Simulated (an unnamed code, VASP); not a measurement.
# MgS in VASP and in the unnamed code

```
Mg S
1.0
     0.00000    2.79695    2.79695
     2.79695    0.00000    2.79695
     2.79695    2.79695    0.00000
Mg S
1 1
Direct
  0.00000 0.00000 0.00000
  0.25000 0.25000 0.25000
```

Alike in both runs: task single point; functional LDA; k mesh 8 × 8 × 8; occupations gaussian, width 0.02 eV; no spin polarisation.

|  | VASP | unnamed code |
| --- | --- | --- |
| version | VASP 6.6.1 | unnamed code |
| potentials or method | VASP PAW LDA potentials, release 64 (Mg, S), cutoff 600 eV | scalar-relativistic, plane waves, PAW |
| valence electrons in the cell | 8 | 16 |

|  | VASP | unnamed code | unnamed code less VASP |
| --- | --- | --- | --- |
| gap on the k mesh at the Fermi level (eV) | 3.38 | 3.36 | -0.012 |
| least direct gap on the mesh (eV) | 3.38 | 3.36 | -0.012 |
| pressure (GPa) | -0.3 | 0.0 | +0.32 |

LDA's correlation is that of Perdew and Zunger in VASP and of Perdew and Wang (1992) in the unnamed code. VASP's potentials hold 8 valence electrons a cell and the unnamed code's 16, so a difference there can come from the potentials and not from the codes.

Time and hardware:

- unnamed code: 1.5 s of wall time on 4 threads of an AMD EPYC 7R43 (Zen 3), started by `dft run input.yaml --threads 4 --pin off --max-ram 12288MiB --backend cpu --events-out ev --progress --plain --runs-dir out`.

Each run was timed once on a host shared with other jobs, which can slow it. A time includes anything else that the run computed. The unnamed code was a development build.
